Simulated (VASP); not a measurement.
A run of VASP 6.6.1 is set up as follows.

Contents of INCAR:

```
SYSTEM = Na2MgCuC6N6
PREC = Accurate ; ENCUT = 520
EDIFF = 1E-7 ; ISMEAR = 0
SIGMA = 0.1 ; LREAL = Auto
LASPH = .TRUE. ; NELM = 150
ALGO = Normal ; ISIF = 2
LWAVE = .FALSE. ; LCHARG = .FALSE.
ISPIN = 2 ; MAGMOM = 0 0 0 1 0 0 0 0 0 0 0 0 0 0 0 0
LORBIT = 11 ; LMAXMIX = 4
GGA = PE ; NBANDS = 58
```

KPOINTS

```
Automatic mesh
0
G
  4 4 4
  0 0 0
```

The input POSCAR:

```
Na2MgCuC6N6
1.0
    0.0000000000      5.5126032282      5.5126032282
    5.5126032282      0.0000000000      5.5126032282
    5.5126032282      5.5126032282      0.0000000000
Na Mg Cu C N
2 1 1 6 6
Direct
    0.2500000000      0.2500000000      0.2500000000
    0.7500000000      0.7500000000      0.7500000000
    0.0000000000      0.0000000000      0.0000000000
    0.5000000000      0.5000000000      0.5000000000
    0.7955442910      0.2044557090      0.2044557090
    0.2044557090      0.7955442910      0.2044557090
    0.2044557090      0.2044557090      0.7955442910
    0.2044557090      0.7955442910      0.7955442910
    0.7955442910      0.2044557090      0.7955442910
    0.7955442910      0.7955442910      0.2044557090
    0.6893939158      0.3106060842      0.3106060842
    0.3106060842      0.6893939158      0.3106060842
    0.3106060842      0.3106060842      0.6893939158
    0.3106060842      0.6893939158      0.6893939158
    0.6893939158      0.3106060842      0.6893939158
    0.6893939158      0.6893939158      0.3106060842
```

Potentials or basis: VASP PAW PBE potentials, release 64 (Na_pv, Mg, Cu, C, N).

Run with:

```sh
$ cat potpaw_PBE.64/Na_pv/POTCAR potpaw_PBE.64/Mg/POTCAR potpaw_PBE.64/Cu/POTCAR potpaw_PBE.64/C/POTCAR potpaw_PBE.64/N/POTCAR > POTCAR
$ mpirun -np 1 vasp_std > vasp.out
```

What does it give for the largest force?

0.415 eV/Å.

Predict the band gap on the k mesh.

zero (filled and empty bands overlap).

Forces in eV/Å, atoms in the order of the input:
```
Na   0.000  0.000  0.000
Na   0.000  0.000  0.000
Mg   0.000  0.000  0.000
Cu   0.000  0.000  0.000
C   -0.415  0.000  0.000
C    0.000 -0.415  0.000
C    0.000  0.000 -0.415
C    0.415  0.000  0.000
C    0.000  0.415  0.000
C    0.000  0.000  0.415
N    0.397  0.000  0.000
N    0.000  0.397  0.000
N    0.000  0.000  0.397
N   -0.397  0.000  0.000
N    0.000 -0.397  0.000
N    0.000  0.000 -0.397
```

Caveat: a cell with one magnetic atom can't hold antiferromagnetic order, which such compounds often take. With open d or f shells a metallic result of PBE can be an artefact of self-interaction; +U or a hybrid may open a gap.

Run time: the PBE single point behind this (16 atoms in its input) took 22 min of wall time on one MPI rank of AMD EPYC (Zen 3). The host was shared with other jobs, which can slow a run.
